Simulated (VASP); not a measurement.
The system is ZnS.

```xyz
4
Lattice="3.8798 0.0000 0.0000 -1.9399 3.3600 0.0000 0.0000 0.0000 6.3542" Properties=species:S:1:pos:R:3 pbc="T T T"
Zn   -0.0002    2.2401    0.0000
Zn    1.9397    1.1199    3.1771
S    -0.0002    2.2401    2.3815
S     1.9397    1.1199    5.5586
```

Base run:

- Program: VASP 6.6.1
- Functional: PBE
- Potentials or basis: VASP PAW PBE potentials, release 64 (Zn, S)
- Cutoff: 500 eV
- k mesh: 5 × 5 × 3
- Occupations: methfessel-paxton, width 0.022 eV
- Spin: no spin polarisation

Its results: band gap on the k mesh 1.97 eV; pressure -1.5 GPa.

Problem. The run is repeated on the same cell with these changes: functional from PBE to r2SCAN; cutoff from 500 eV to 550 eV. What comes out?

Solution. Band gap on the k mesh 2.53 eV; pressure -3.8 GPa.

Caveats: the cell stands under tension (at least some runs); the PAW data sets were made with another functional, which shifts forces and pressure a little (at least some runs).

Wall times with 4 atoms in the input: PBE single point, 25 s; r2SCAN single point, 3 min. They ran on one MPI rank of Intel Xeon 8481C. Launch command: `mpirun -np 1 vasp_std > vasp.out`. The times give a sense of scale, and aren't a controlled comparison. The hosts were shared with other jobs.
